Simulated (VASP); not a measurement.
# Ni (P6_3/mmc) in VASP: further runs

Runs on Ni. Level: RPBE. Tasks: single point, relaxation of cell and atoms.

Everything below comes from runs of VASP 6.6.1. Logs are shortened: lines on timing, memory, paths and dates and some standing lists are left out, and cuts for length are marked.

### 1 The cell of the first run

Symmetry: P6_3/mmc, No. 194, hexagonal system. Conventional cell: a = 2.507 Å, b = 2.507 Å, c = 4.120 Å, α = 90.00°, β = 90.00°, γ = 120.00°. Ni (site symmetry -6m2) has 12 Ni at 2.51 to 2.52 Å within 3.3 Å.

### 2 Single point, RPBE

Input file INCAR:

```
SYSTEM = Ni
PREC = Accurate ; ENCUT = 520
EDIFF = 1E-6 ; ISMEAR = -1
SIGMA = 0.1 ; LREAL = .FALSE.
LASPH = .TRUE. ; NELM = 60
ALGO = Normal ; ISIF = 2
LWAVE = .FALSE. ; LCHARG = .FALSE.
GGA = RP ; NBANDS = 17
```

Input file KPOINTS:

```
Automatic mesh
0
G
  16 16 9
  0 0 0
```

Input file POSCAR:

```
Ni
1.0
    2.5066113297      0.0000000000      0.0000000000
   -1.2533056649      2.1707890889      0.0000000000
    0.0000000000      0.0000000000      4.1203743074
Ni
2
Direct
    0.3333333333      0.6666666667      0.2500000000
    0.6666666667      0.3333333333      0.7500000000
```

Potentials or basis: VASP PAW PBE potentials, release 64 (Ni).

Command:

```bash
$ cat potpaw_PBE.64/Ni/POTCAR > POTCAR
$ mpirun -np 1 vasp_std > vasp.out
```

OUTCAR:

```text
SYSTEM = Ni
   PREC = Accurate
   ENCUT = 520
   EDIFF = 1E-6
   ISMEAR = -1
   LREAL = .FALSE.
   LASPH = .TRUE.
   NELM = 60
   ISIF = 2
   GGA = RP

 ion  position               nearest neighbor table
   1  0.333  0.667  0.250-   2 2.52   2 2.52   2 2.52   2 2.52   2 2.52   2 2.52
   2  0.667  0.333  0.750-   1 2.52   1 2.52   1 2.52   1 2.52   1 2.52   1 2.52

  LATTYP: Found a hexagonal cell.
 ALAT       =     2.5066113297
 C/A-ratio  =     1.6438026345

  Lattice vectors:

 A1 = (   2.5066113297,   0.0000000000,   0.0000000000)
 A2 = (  -1.2533056649,   2.1707890889,   0.0000000000)
 A3 = (   0.0000000000,   0.0000000000,   4.1203743074)

Analysis of symmetry for initial positions (statically):
=====================================================================
 Subroutine PRICEL returns:
 Original cell was already a primitive cell.

 Routine SETGRP: Setting up the symmetry group for a
 hexagonal supercell.

 Subroutine GETGRP returns: Found 24 space group operations
 (whereof 12 operations were pure point group operations)
 out of a pool of 24 trial point group operations.

The static configuration has the point symmetry D_3d.
 The point group associated with its full space group is D_6h.

Analysis of symmetry for dynamics (positions and initial velocities):
=====================================================================
 Subroutine PRICEL returns:
 Original cell was already a primitive cell.

 Routine SETGRP: Setting up the symmetry group for a
 hexagonal supercell.

 Subroutine GETGRP returns: Found 24 space group operations
 (whereof 12 operations were pure point group operations)
 out of a pool of 24 trial point group operations.

The dynamic configuration has the point symmetry D_3d.
 The point group associated with its full space group is D_6h.

 Subroutine INISYM returns: Found 24 space group operations
 (whereof 12 operations are pure point group operations),
 and found     1 'primitive' translations

----------------------------------------------------------------------------------------

                                     Primitive cell

  volume of cell :      22.4203

  direct lattice vectors                    reciprocal lattice vectors
     2.506611330  0.000000000  0.000000000     0.398944977  0.230330990  0.000000000
    -1.253305665  2.170789089  0.000000000     0.000000000  0.460661980  0.000000000
     0.000000000  0.000000000  4.120374307     0.000000000  0.000000000  0.242696397

  length of vectors
     2.506611330  2.506611330  4.120374307     0.460661980  0.460661980  0.242696397

  position of ions in fractional coordinates (direct lattice)
     0.333333333  0.666666667  0.250000000
     0.666666667  0.333333333  0.750000000

  ion indices of the primitive-cell ions
   primitive index   ion index
                 1           1
                 2           2

----------------------------------------------------------------------------------------

 KPOINTS: Automatic mesh

Automatic generation of k-mesh.
 Grid dimensions read from file:
 generate k-points for:   16   16    9

 Generating k-lattice:

  Cartesian coordinates                     Fractional coordinates (reciprocal lattice)
     0.024934061  0.014395687  0.000000000     0.062500000 -0.000000000  0.000000000
     0.000000000  0.028791374  0.000000000     0.000000000  0.062500000  0.000000000
     0.000000000  0.000000000  0.026966266     0.000000000  0.000000000  0.111111111

  Length of vectors
     0.028791374  0.028791374  0.026966266

  Shift w.r.t. Gamma in fractional coordinates (k-lattice)
     0.000000000  0.000000000  0.000000000

 Subroutine IBZKPT returns following result:
 ===========================================

 Found    150 irreducible k-points:

 Following reciprocal coordinates:
            Coordinates               Weight
  0.000000  0.000000  0.000000      1.000000
  0.062500 -0.000000  0.000000      6.000000
  0.125000 -0.000000  0.000000      6.000000
  0.187500  0.000000  0.000000      6.000000
  0.250000 -0.000000  0.000000      6.000000
  0.312500 -0.000000  0.000000      6.000000
[... 16 lines left out ...]
  0.187500  0.187500  0.000000      6.000000
  0.250000  0.187500  0.000000     12.000000
 [... further k-points ...]
   k-points           NKPTS =    150   k-points in BZ     NKDIM =    150   number of bands    NBANDS=     17
   number of dos      NEDOS =    301   number of ions     NIONS =      2
   total plane-waves  NPLWV =  12800
   dimension x,y,z NGX =    20 NGY =   20 NGZ =   32
   dimension x,y,z NGXF=    40 NGYF=   40 NGZF=   64
   ions per type =               2
   NGX,Y,Z   is equivalent  to a cutoff of  13.26, 13.26, 12.91 a.u.
   NGXF,Y,Z  is equivalent  to a cutoff of  26.53, 26.53, 25.82 a.u.
 SYSTEM =  Ni
   PREC   = accura    normal or accurate (medium, high low for compatibility)
   ISTART =      0    job   : 0-new  1-cont  2-samecut
   ICHARG =      2    charge: 1-file 2-atom 10-const
   ISPIN  =      1    spin polarized calculation?
   LNONCOLLINEAR =      F non collinear calculations
   LSORBIT =      F    spin-orbit coupling
   LASPH  =      T    aspherical Exc in radial PAW
   ENCUT  =  520.0 eV  38.22 Ry    6.18 a.u.   4.66  4.66  7.66*2*pi/ulx,y,z
   NELM   =     60;   NELMIN=  2; NELMDL= -5     # of ELM steps
   EDIFF  = 0.1E-05   stopping-criterion for ELM
   LREAL  =      F    real-space projection
   EDIFFG = 0.1E-04   stopping-criterion for IOM
   NSW    =      0    number of steps for IOM
   IBRION =     -1    ionic relax: 0-MD 1-quasi-New 2-CG
   NFREE  =      0    steps in history (QN), initial steepest desc. (CG)
   ISIF   =      2    stress and relaxation
   ISYM   =      2    0-nonsym 1-usesym 2-fastsym
   POTIM  = 0.5000    time-step for ionic-motion
   TEBEG  =    0.0;   TEEND  =   0.0 temperature during run
   PSTRESS=    0.0 pullay stress
   NELECT =      20.0000    total number of electrons
   NUPDOWN=      -1.0000    fix difference up-down
   EMIN   =  10.00;   EMAX   =-10.00  energy-range for DOS
   EFERMI =   0.00;   METHOD = LEGACY
   ISMEAR =    -1;   SIGMA  =   0.10  broadening in eV -4-tet -1-fermi 0-gaus
   EFERMI_NEDOS =   21; number of points for ismear=-14 and -15
   IALGO  =     38    algorithm
   IMIX   =      4    mixing-type and parameters
     AMIX     =   0.40;   BMIX     =  1.00
     AMIX_MAG =   1.60;   BMIX_MAG =  1.00
  volume/ion in A,a.u.               =      11.21        75.65
  Fermi-wavevector in a.u.,A,eV,Ry     =   1.575933  2.978081 33.790948  2.483565
  Thomas-Fermi vector in A             =   2.676842
   LORBIT       =      0    0 simple, 1 ext, 2 COOP (PROOUT), +10 PAW based schemes
   GGA     = RP    functional components
   LHFCALC =     F    Hartree Fock is set to
   AEXX    =    0.0000 exact exchange contribution
   IVDW    =     0    specifies the selected vdW correction
   LEPSILON=     F    determine dielectric tensor
   LRPA    =     F    only Hartree local field effects (RPA)
 non-spin polarized calculation
  energy-cutoff  :      520.00
  volume of cell :       22.42
 maximum number of plane-waves:       618
 NGX is ok and might be reduce to    20
   NGX =  9   NGY =  9   NGZ = 15

 number of electron      20.0000012 magnetization

 Free energy of the ion-electron system (eV)
  ---------------------------------------------------
  ext. energy  EPLUGINS =         0.00000000
  ---------------------------------------------------
  free energy    TOTEN  =        -9.84643096 eV

  energy without entropy =       -9.65187804  energy(sigma->0) =       -9.74915450

 E-fermi :   8.9586     XC(G=0): -12.9521

 val. band max:        8.9563570722   @ k =   0.3125   0.0625   0.3333
 cond. band min:       8.9587683288   @ k =   0.4375  -0.0000   0.0000
 fundamental gap:      0.0024112566
 Fermi energy:         8.9585642559

 k-point     1 :       0.0000    0.0000    0.0000
  band No.  band energies     occupation
      1       0.2928      2.00000
      2       4.6744      2.00000
      3       7.1433      2.00000
      4       7.2247      2.00000
      5       7.2247      2.00000
      6       7.4848      2.00000
[... 9 lines left out ...]
     16      33.2233      0.00000
     17      34.0927      0.00000

 k-point     2 :       0.0625   -0.0000    0.0000
  band No.  band energies     occupation
      1       0.4264      2.00000
      2       4.7589      2.00000
      3       7.0480      2.00000
      4       7.2820      2.00000
      5       7.3032      2.00000
      6       7.4544      2.00000
[... 9 lines left out ...]
     16      31.7779      0.00000
     17      34.1780      0.00000

 k-point     3 :       0.1250   -0.0000    0.0000
  band No.  band energies     occupation
      1       0.8215      2.00000
      2       4.9921      2.00000
      3       6.8826      2.00000
      4       7.2462      2.00000
      5       7.3343      2.00000
      6       7.4482      2.00000
[... 9 lines left out ...]
     16      30.9871      0.00000
     17      33.8821      0.00000

 k-point     4 :       0.1875    0.0000    0.0000
  band No.  band energies     occupation
      1       1.4584      2.00000
      2       5.3023      2.00000
      3       6.6930      2.00000
      4       6.7006      2.00000
      5       7.2234      2.00000
      6       7.6229      2.00000
[... 9 lines left out ...]
     16      30.2183      0.00000
     17      31.3599      0.00000

 k-point     5 :       0.2500   -0.0000    0.0000
  band No.  band energies     occupation
      1       2.2957      2.00000
      2       5.5399      2.00000
      3       6.2479      2.00000
      4       6.5822      2.00000
      5       7.1485      2.00000
      6       7.4837      2.00000
[... 9 lines left out ...]
     16      28.7663      0.00000
     17      29.0865      0.00000

 k-point     6 :       0.3125   -0.0000    0.0000
  band No.  band energies     occupation
      1       3.2491      2.00000
      2       5.5623      2.00000
      3       5.9115      2.00000
      4       6.5794      2.00000
      5       7.2043      2.00000
      6       7.3546      2.00000
[... 9 lines left out ...]
     16      26.3583      0.00000
     17      27.2130      0.00000

 k-point     7 :       0.3750    0.0000    0.0000
  band No.  band energies     occupation
      1       4.1507      2.00000
      2       5.4462      2.00000
      3       5.6780      2.00000
      4       6.6688      2.00000
      5       7.2512      2.00000
      6       7.3162      2.00000
[... 9 lines left out ...]
     16      24.6056      0.00000
     17      25.0351      0.00000

 k-point     8 :       0.4375   -0.0000    0.0000
  band No.  band energies     occupation
      1       4.7682      2.00000
      2       5.3102      2.00000
      3       5.5413      2.00000
      4       6.8634      2.00000
      5       7.1845      2.00000
      6       7.2402      2.00000
[... 9 lines left out ...]
     16      23.1077      0.00000
     17      24.0068      0.00000
[... 203 lines left out ...]
      1       3.5762      2.00000
      2       5.7492      2.00000
      3       5.8965      2.00000
      4       6.3404      2.00000
      5       7.1279      2.00000
      6       7.2380      2.00000
[... 9 lines left out ...]
     16      26.6477      0.00000
     17      27.9100      0.00000

 k-point    20 :       0.3125    0.1250    0.0000
  band No.  band energies     occupation
      1       4.4485      2.00000
      2       5.6200      2.00000
      3       5.7089      2.00000
      4       6.4285      2.00000
      5       7.0635      2.00000
      6       7.3806      2.00000
[... 9 lines left out ...]
     16      24.4632      0.00000
     17      25.5341      0.00000

 k-point    21 :       0.3750    0.1250    0.0000
  band No.  band energies     occupation
      1       5.0269      2.00000
      2       5.4885      2.00000
      3       5.5988      2.00000
      4       6.5967      2.00000
      5       7.0549      2.00000
      6       7.2451      2.00000
[... 9 lines left out ...]
     16      22.5598      0.00000
     17      23.5669      0.00000

 k-point    22 :       0.4375    0.1250    0.0000
  band No.  band energies     occupation
      1       5.2265      2.00000
      2       5.4143      2.00000
      3       5.5625      2.00000
      4       6.7015      2.00000
      5       7.0756      2.00000
      6       7.1738      2.00000
[... 9 lines left out ...]
     16      21.5249      0.00000
     17      22.6587      0.00000

 k-point    23 :       0.1875    0.1875    0.0000
  band No.  band energies     occupation
      1       3.4982      2.00000
      2       5.9070      2.00000
      3       5.9457      2.00000
      4       6.1742      2.00000
      5       7.0871      2.00000
      6       7.2313      2.00000
[... 9 lines left out ...]
     16      28.0091      0.00000
     17      28.3432      0.00000

 k-point    24 :       0.2500    0.1875    0.0000
  band No.  band energies     occupation
      1       4.3821      2.00000
      2       5.7855      2.00000
      3       5.8697      2.00000
      4       6.1521      2.00000
      5       6.9891      2.00000
      6       7.3556      2.00000
[... 9 lines left out ...]
     16      25.8921      0.00000
     17      27.0547      0.00000

 [... further k-points ...]

------------------------ aborting loop because EDIFF is reached ----------------------------------------

  FORCE on cell =-STRESS in cart. coord.  units (eV):
  Direction    XX          YY          ZZ          XY          YZ          ZX
  --------------------------------------------------------------------------------------
  -------------------------------------------------------------------------------------
  Total        0.0515486      0.0515486      0.0351175     -0.0000000     -0.0000000      0.0000000
  in kB        3.6837130      3.6837130      2.5095357     -0.0000000     -0.0000000      0.0000000
  external PRESSURE =       3.2923206 kB  Pullay stress =       0.0000000 kB

 VOLUME and BASIS-vectors are now :
 -----------------------------------------------------------------------------
  energy-cutoff  :      520.00
  volume of cell :       22.42
      direct lattice vectors                 reciprocal lattice vectors
     2.506611330  0.000000000  0.000000000     0.398944977  0.230330990  0.000000000
    -1.253305665  2.170789089  0.000000000     0.000000000  0.460661980  0.000000000
     0.000000000  0.000000000  4.120374307     0.000000000  0.000000000  0.242696397

 POSITION                                       TOTAL-FORCE (eV/Angst)
 -----------------------------------------------------------------------------------
     -0.00000      1.44719      1.03009         0.000000      0.000000      0.000000
      1.25331      0.72360      3.09028        -0.000000      0.000000      0.000000
 -----------------------------------------------------------------------------------
    total drift:                               -0.000000      0.000000     -0.000000

  FREE ENERGIE OF THE ION-ELECTRON SYSTEM (eV)
  ---------------------------------------------------
  free  energy   TOTEN  =        -9.8464309607 eV

  energy  without entropy=       -9.6518780376  energy(sigma->0) =       -9.74915450
```

Run time: 22 s. Hardware: 1 thread of AMD EPYC 9R45 (Zen 5), shared host; peak memory 0.14 GiB.

What came out:

* Free energy: -9.8464 eV
* Pressure: 0.3 GPa
* Band gap on the k mesh: zero (band 10 reaches 9.04 eV, above the bottom of band 11 at 8.57 eV)

Stress tensor (GPa, compression positive):
```
0.37 0.00 0.00
0.00 0.37 0.00
0.00 0.00 0.25
```

Caveat: the PAW data sets were made with another functional, which shifts forces and pressure a little; the run has no spin polarisation. Spin polarisation is off, so any magnetic state and its effect on volume and gap are missing.

(Part 1 of 2 ends here.)
